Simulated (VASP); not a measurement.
# BeSn2S3 (P6/mmm) in VASP: notebook, part 2 of 2

VASP 6.6.1. Earlier steps stand in the parts before.

**4. Single point, PBE**

This run uses another cell than the first one, of 25.70 Å³/atom.

Contents of INCAR:

```
PREC = Accurate
ENCUT = 600
EDIFF = 1E-6
ISMEAR = 0
SIGMA = 0.15
LREAL = F
LASPH = T
NELM = 120
ALGO = Normal
ISIF = 2
LWAVE = F
LCHARG = F
GGA = PE
NBANDS = 33
GGA_COMPAT = F
```

Contents of KPOINTS:

```
regular mesh
0
Gamma
  2 2 3
```

Contents of POSCAR:

```
BeSn2S3
1.0
    7.0704231739      0.0000000033      0.0000000000
   -3.5352115898      6.1231660825      0.0000000000
    0.0000000000      0.0000000000      3.5622121932
Be Sn S
1 2 3
Direct
    0.0000000000      0.0000000000      0.0000000000
    0.6666666667      0.3333333333      0.0000000000
    0.3333333333      0.6666666667      0.0000000000
    0.0000000000      0.5000000000      0.5000000000
    0.5000000000      0.5000000000      0.5000000000
    0.5000000000      0.0000000000      0.5000000000
```

Potentials or basis: VASP PAW PBE potentials, release 64 (Be, Sn_d, S).

Started as:

```bash
$ cat potpaw_PBE.64/Be/POTCAR potpaw_PBE.64/Sn_d/POTCAR potpaw_PBE.64/S/POTCAR > POTCAR
$ mpirun -np 1 vasp_std > vasp.out
```

OUTCAR:

```text
PREC = Accurate
   ENCUT = 600
   EDIFF = 1E-6
   ISMEAR = 0
   LREAL = F
   LASPH = T
   NELM = 120
   ISIF = 2
   GGA = PE

 ion  position               nearest neighbor table
   1  0.000  0.000  0.000-
   2  0.667  0.333  0.000-   4 2.71   4 2.71   6 2.71   6 2.71   5 2.71   5 2.71
   3  0.333  0.667  0.000-   4 2.71   4 2.71   6 2.71   6 2.71   5 2.71   5 2.71
   4  0.000  0.500  0.500-   2 2.71   3 2.71   2 2.71   3 2.71
   5  0.500  0.500  0.500-   2 2.71   3 2.71   2 2.71   3 2.71
   6  0.500  0.000  0.500-   2 2.71   3 2.71   2 2.71   3 2.71

  LATTYP: Found a hexagonal cell.
 ALAT       =     7.0704231739
 C/A-ratio  =     0.5038188105

  Lattice vectors:

 A1 = (   7.0704231739,   0.0000000033,   0.0000000000)
 A2 = (  -3.5352115898,   6.1231660825,   0.0000000000)
 A3 = (   0.0000000000,   0.0000000000,   3.5622121932)

Analysis of symmetry for initial positions (statically):
=====================================================================
 Subroutine PRICEL returns:
 Original cell was already a primitive cell.

 Routine SETGRP: Setting up the symmetry group for a
 hexagonal supercell.

 Subroutine GETGRP returns: Found 24 space group operations
 (whereof 24 operations were pure point group operations)
 out of a pool of 24 trial point group operations.

The static configuration has the point symmetry D_6h.

Analysis of symmetry for dynamics (positions and initial velocities):
=====================================================================
 Subroutine PRICEL returns:
 Original cell was already a primitive cell.

 Routine SETGRP: Setting up the symmetry group for a
 hexagonal supercell.

 Subroutine GETGRP returns: Found 24 space group operations
 (whereof 24 operations were pure point group operations)
 out of a pool of 24 trial point group operations.

The dynamic configuration has the point symmetry D_6h.

 Subroutine INISYM returns: Found 24 space group operations
 (whereof 24 operations are pure point group operations),
 and found     1 'primitive' translations

----------------------------------------------------------------------------------------

                                     Primitive cell

  volume of cell :     154.2202

  direct lattice vectors                    reciprocal lattice vectors
     7.070423174  0.000000003  0.000000000     0.141434250  0.081657102  0.000000000
    -3.535211590  6.123166083  0.000000000    -0.000000000  0.163314205  0.000000000
     0.000000000  0.000000000  3.562212193     0.000000000  0.000000000  0.280724434

  length of vectors
     7.070423174  7.070423174  3.562212193     0.163314205  0.163314205  0.280724434

  position of ions in fractional coordinates (direct lattice)
     0.000000000  0.000000000  0.000000000
     0.666666667  0.333333333  0.000000000
     0.333333333  0.666666667  0.000000000
     0.000000000  0.500000000  0.500000000
     0.500000000  0.500000000  0.500000000
     0.500000000  0.000000000  0.500000000

  ion indices of the primitive-cell ions
   primitive index   ion index
                 1           1
                 2           2
                 3           3
                 4           4
[... 21 lines left out ...]
  Shift w.r.t. Gamma in fractional coordinates (k-lattice)
     0.000000000  0.000000000  0.000000000

 Subroutine IBZKPT returns following result:
 ===========================================

 Found      4 irreducible k-points:

 Following reciprocal coordinates:
            Coordinates               Weight
  0.000000  0.000000  0.000000      1.000000
  0.500000  0.000000  0.000000      3.000000
  0.000000  0.000000  0.333333      2.000000
  0.500000  0.000000  0.333333      6.000000
   k-points           NKPTS =      4   k-points in BZ     NKDIM =      4   number of bands    NBANDS=     33
   number of dos      NEDOS =    301   number of ions     NIONS =      6
   total plane-waves  NPLWV =  87808
   dimension x,y,z NGX =    56 NGY =   56 NGZ =   28
   dimension x,y,z NGXF=   112 NGYF=  112 NGZF=   56
   ions per type =               1   2   3
   NGX,Y,Z   is equivalent  to a cutoff of  13.17, 13.17, 13.07 a.u.
   NGXF,Y,Z  is equivalent  to a cutoff of  26.33, 26.33, 26.13 a.u.
 SYSTEM =  unknown system
   PREC   = accura    normal or accurate (medium, high low for compatibility)
   ISTART =      0    job   : 0-new  1-cont  2-samecut
   ICHARG =      2    charge: 1-file 2-atom 10-const
   ISPIN  =      1    spin polarized calculation?
   LNONCOLLINEAR =      F non collinear calculations
   LSORBIT =      F    spin-orbit coupling
   LASPH  =      T    aspherical Exc in radial PAW
   ENCUT  =  600.0 eV  44.10 Ry    6.64 a.u.  14.12 14.12  7.11*2*pi/ulx,y,z
   NELM   =    120;   NELMIN=  2; NELMDL= -5     # of ELM steps
   EDIFF  = 0.1E-05   stopping-criterion for ELM
   LREAL  =      F    real-space projection
   EDIFFG = 0.1E-04   stopping-criterion for IOM
   NSW    =      0    number of steps for IOM
   IBRION =     -1    ionic relax: 0-MD 1-quasi-New 2-CG
   NFREE  =      0    steps in history (QN), initial steepest desc. (CG)
   ISIF   =      2    stress and relaxation
   ISYM   =      2    0-nonsym 1-usesym 2-fastsym
   POTIM  = 0.5000    time-step for ionic-motion
   TEBEG  =    0.0;   TEEND  =   0.0 temperature during run
   PSTRESS=    0.0 pullay stress
   NELECT =      48.0000    total number of electrons
   NUPDOWN=      -1.0000    fix difference up-down
   EMIN   =  10.00;   EMAX   =-10.00  energy-range for DOS
   EFERMI =   0.00;   METHOD = LEGACY
   ISMEAR =     0;   SIGMA  =   0.15  broadening in eV -4-tet -1-fermi 0-gaus
   EFERMI_NEDOS =   21; number of points for ismear=-14 and -15
   IALGO  =     38    algorithm
   IMIX   =      4    mixing-type and parameters
     AMIX     =   0.40;   BMIX     =  1.00
     AMIX_MAG =   1.60;   BMIX_MAG =  1.00
  volume/ion in A,a.u.               =      25.70       173.45
  Fermi-wavevector in a.u.,A,eV,Ry     =   1.109451  2.096559 16.747163  1.230882
  Thomas-Fermi vector in A             =   2.245991
   LORBIT       =      0    0 simple, 1 ext, 2 COOP (PROOUT), +10 PAW based schemes
   GGA     = PE    functional components
   LHFCALC =     F    Hartree Fock is set to
   AEXX    =    0.0000 exact exchange contribution
   IVDW    =     0    specifies the selected vdW correction
   LEPSILON=     F    determine dielectric tensor
   LRPA    =     F    only Hartree local field effects (RPA)
 non-spin polarized calculation
 Gauss-broadening in eV      SIGMA  =   0.15
  energy-cutoff  :      600.00
  volume of cell :      154.22
 maximum number of plane-waves:      5186
   NGX = 29   NGY = 29   NGZ = 15

 number of electron      48.0000006 magnetization

 Free energy of the ion-electron system (eV)
  ---------------------------------------------------
  ext. energy  EPLUGINS =         0.00000000
  ---------------------------------------------------
  free energy    TOTEN  =       -21.18961279 eV

  energy without entropy =      -21.12771977  energy(sigma->0) =      -21.15866628

 E-fermi :   3.9126     XC(G=0):  -8.8681

 val. band max:        3.8282536811   @ k =   0.5000   0.0000   0.3333
 cond. band min:       3.9973390035   @ k =   0.5000   0.0000   0.3333
 fundamental gap:      0.1690853224
 Fermi energy:         3.9126394613

 k-point     1 :       0.0000    0.0000    0.0000
  band No.  band energies     occupation
      1     -17.7548      2.00000
      2     -17.7465      2.00000
      3     -17.7330      2.00000
      4     -17.7330      2.00000
      5     -17.7142      2.00000
      6     -17.7142      2.00000
[... 133 lines left out ...]
     32       9.7752      0.00000
     33       9.8546      0.00000

------------------------ aborting loop because EDIFF is reached ----------------------------------------

  FORCE on cell =-STRESS in cart. coord.  units (eV):
  Direction    XX          YY          ZZ          XY          YZ          ZX
  --------------------------------------------------------------------------------------
  -------------------------------------------------------------------------------------
  Total        0.5951055      0.5951055      0.5184580      0.0000000      0.0000000     -0.0000000
  in kB        6.1824883      6.1824883      5.3862054      0.0000000      0.0000000     -0.0000000
  external PRESSURE =       5.9170607 kB  Pullay stress =       0.0000000 kB

 VOLUME and BASIS-vectors are now :
 -----------------------------------------------------------------------------
  energy-cutoff  :      600.00
  volume of cell :      154.22
      direct lattice vectors                 reciprocal lattice vectors
     7.070423174  0.000000003  0.000000000     0.141434250  0.081657102  0.000000000
    -3.535211590  6.123166083  0.000000000    -0.000000000  0.163314205  0.000000000
     0.000000000  0.000000000  3.562212193     0.000000000  0.000000000  0.280724434

 POSITION                                       TOTAL-FORCE (eV/Angst)
 -----------------------------------------------------------------------------------
      0.00000      0.00000      0.00000        -0.000000      0.000000     -0.000000
      3.53521      2.04106      0.00000         0.000000      0.000000     -0.000000
     -0.00000      4.08211      0.00000         0.000000     -0.000000      0.000000
     -1.76761      3.06158      1.78111        -0.000000      0.000000     -0.000000
      1.76761      3.06158      1.78111        -0.000000      0.000000     -0.000000
      3.53521      0.00000      1.78111        -0.000000      0.000000     -0.000000
 -----------------------------------------------------------------------------------
    total drift:                                0.000000     -0.000000     -0.000000

  FREE ENERGIE OF THE ION-ELECTRON SYSTEM (eV)
  ---------------------------------------------------
  free  energy   TOTEN  =       -21.1896127915 eV

  energy  without entropy=      -21.1277197652  energy(sigma->0) =      -21.15866628
```

OSZICAR:

```text
N       E                     dE             d eps       ncg     rms          rms(c)
DAV:   1     0.470186402734E+03    0.47019E+03   -0.24118E+04   264   0.183E+03
DAV:   2     0.535423856067E+02   -0.41664E+03   -0.39633E+03   264   0.477E+02
DAV:   3    -0.180878695868E+02   -0.71630E+02   -0.66925E+02   332   0.167E+02
DAV:   4    -0.225762715526E+02   -0.44884E+01   -0.44271E+01   319   0.430E+01
DAV:   5    -0.227310958859E+02   -0.15482E+00   -0.15468E+00   343   0.843E+00    0.109E+01
DAV:   6    -0.213989785185E+02    0.13321E+01   -0.25447E+00   335   0.895E+00    0.684E+00
DAV:   7    -0.212214058893E+02    0.17757E+00   -0.54604E-01   325   0.389E+00    0.430E+00
DAV:   8    -0.212771184669E+02   -0.55713E-01   -0.13831E-01   367   0.179E+00    0.143E+00
DAV:   9    -0.212695365268E+02    0.75819E-02   -0.16353E-01   311   0.182E+00    0.988E-01
DAV:  10    -0.212149456237E+02    0.54591E-01   -0.19421E-02   300   0.545E-01    0.542E-01
DAV:  11    -0.211892646966E+02    0.25681E-01   -0.19485E-02   311   0.551E-01    0.856E-02
DAV:  12    -0.211906288960E+02   -0.13642E-02   -0.37475E-03   343   0.174E-01    0.147E-01
DAV:  13    -0.211898069579E+02    0.82194E-03   -0.33665E-04   327   0.954E-02    0.679E-02
DAV:  14    -0.211896341972E+02    0.17276E-03   -0.29727E-04   319   0.614E-02    0.209E-02
DAV:  15    -0.211896118441E+02    0.22353E-04   -0.51839E-05   271   0.240E-02    0.773E-03
DAV:  16    -0.211896127915E+02   -0.94740E-06   -0.15579E-06   262   0.833E-03
   1 F= -.21189613E+02 E0= -.21158666E+02  d E =-.618930E-01
```

stdout:

```text
POSCAR found type information on POSCAR BeSnS
 POSCAR found :  3 types and       6 ions
 scaLAPACK will be used
 LDA part: xc-table for (Slater+PW92), standard interpolation
 POSCAR, INCAR and KPOINTS ok, starting setup
 FFT: planning ... GRIDC
 FFT: planning ... GRID_SOFT
 FFT: planning ... GRID
 WAVECAR not read
 entering main loop
```

Run time: 34 s. Hardware: 1 thread of Intel Xeon 8481C, shared host; peak memory 0.29 GiB.

Results:

```yaml
Free_energy: -21.1896 eV
Pressure: 0.6 GPa
Band_gap_on_the_k_mesh: 0.17 eV
```

Caveat: the k points lie up to 0.59 Å⁻¹ apart; semilocal functionals underestimate gaps, and a narrow one can read as zero; spin-orbit coupling is left out, which moves the levels of the heavy elements.

**5. Single point, PBE**

This run uses another cell than the first one, of 30.07 Å³/atom.

Contents of INCAR:

```
ALGO = Normal
EDIFF = 1E-6
ENCUT = 600
GGA = PE
GGA_COMPAT = F
ISIF = 2
ISMEAR = 0
LASPH = T
LCHARG = F
LREAL = F
LWAVE = F
NBANDS = 33
NELM = 120
PREC = Accurate
SIGMA = 0.15
```

Contents of KPOINTS:

```
k-points
0
Gamma
  3 3 2
```

Contents of POSCAR:

```
BeSn2S3
1.0
    5.2702638942      0.0000000000      0.0000000000
   -2.6351319471      4.5641824170      0.0000000000
    0.0000000000      0.0000000000      7.5001993354
Be Sn S
1 2 3
Direct
    0.0000000000      0.0000000000      0.5000000000
    0.0000000000      0.0000000000      0.8096183529
    0.0000000000      0.0000000000      0.1903816471
    0.5000000000      0.0000000000      0.5000000000
    0.0000000000      0.5000000000      0.5000000000
    0.5000000000      0.5000000000      0.5000000000
```

Started as:

```bash
$ cat potpaw_PBE.64/Be/POTCAR potpaw_PBE.64/Sn_d/POTCAR potpaw_PBE.64/S/POTCAR > POTCAR
$ mpirun -np 1 vasp_std > vasp.out
```

Wall time 42 s (1 thread of Intel Xeon 8481C, shared host); peak memory 0.32 GiB.

It converged, with:

```yaml
Free_energy: -18.7122 eV
Pressure: -0.4 GPa
Largest_force: 0.030 eV/Å
Band_gap_on_the_k_mesh: zero (bands 24 and 25 overlap by 0.76 eV)
```

Forces in eV/Å, atoms in the order of the input:
```
Be   0.000  0.000  0.000
Sn   0.000  0.000  0.030
Sn   0.000  0.000 -0.030
S    0.000  0.000  0.000
S    0.000  0.000  0.000
S    0.000  0.000  0.000
```

Stress tensor (GPa, compression positive):
```
-0.49  0.00  0.00
 0.00 -0.49  0.00
 0.00  0.00 -0.19
```

Levels at points of the mesh, in eV from the Fermi level:
```tsv
k point	band 20	band 21	band 22	band 23	band 24	band 25	band 26	band 27	band 28	band 29
(0.00, 0.00, 0.00)	-2.64	-0.81	-0.81	0.55	0.55	1.41	1.41	1.87	1.91	2.80
(0.00, 0.00, 0.50)	-1.13	-0.82	-0.82	-0.50	-0.03	-0.03	1.91	2.29	2.29	3.31
```

Caveat: the k points lie up to 0.46 Å⁻¹ apart, too coarse for converged energies and pressures of a metal; semilocal functionals underestimate gaps, and a narrow one can read as zero; spin-orbit coupling is left out, which moves the levels of the heavy elements.

**6. Overview**

```tsv
cell	k mesh	gap on the mesh (eV)	pressure (GPa)	largest force (eV/Å)
a = 7.088, b = 7.088, c = 3.569 Å, angles 90.0, 90.0, 120.0°, 6 atoms, atomic positions A	2 × 2 × 3	0.16	0.4	-
a = 5.208, b = 5.208, c = 8.329 Å, angles 90.0, 90.0, 120.0°, 6 atoms, atomic positions B	3 × 3 × 2	none	0.0	0.01
a = 7.070, b = 7.070, c = 3.562 Å, angles 90.0, 90.0, 120.0°, 6 atoms, atomic positions A	2 × 2 × 3	0.17	0.6	-
a = 5.270, b = 5.270, c = 7.500 Å, angles 90.0, 90.0, 120.0°, 6 atoms, atomic positions C	3 × 3 × 2	none	-0.4	0.03
```

Alike in all rows: task single point; level PBE; potentials or basis VASP PAW PBE potentials, release 64 (Be, Sn_d, S); no spin polarisation; cutoff (eV) 600; smearing gaussian 0.15 eV.

Caveats: all runs use coarse meshes; spin-orbit coupling is left out, which moves the levels of the heavy elements; semilocal functionals underestimate gaps, and a narrow one can read as zero (at least some runs).

Absolute energies hang on the potentials; compare differences alone.

The gap in the log of VASP goes by the Fermi energy; the results here count the filled bands.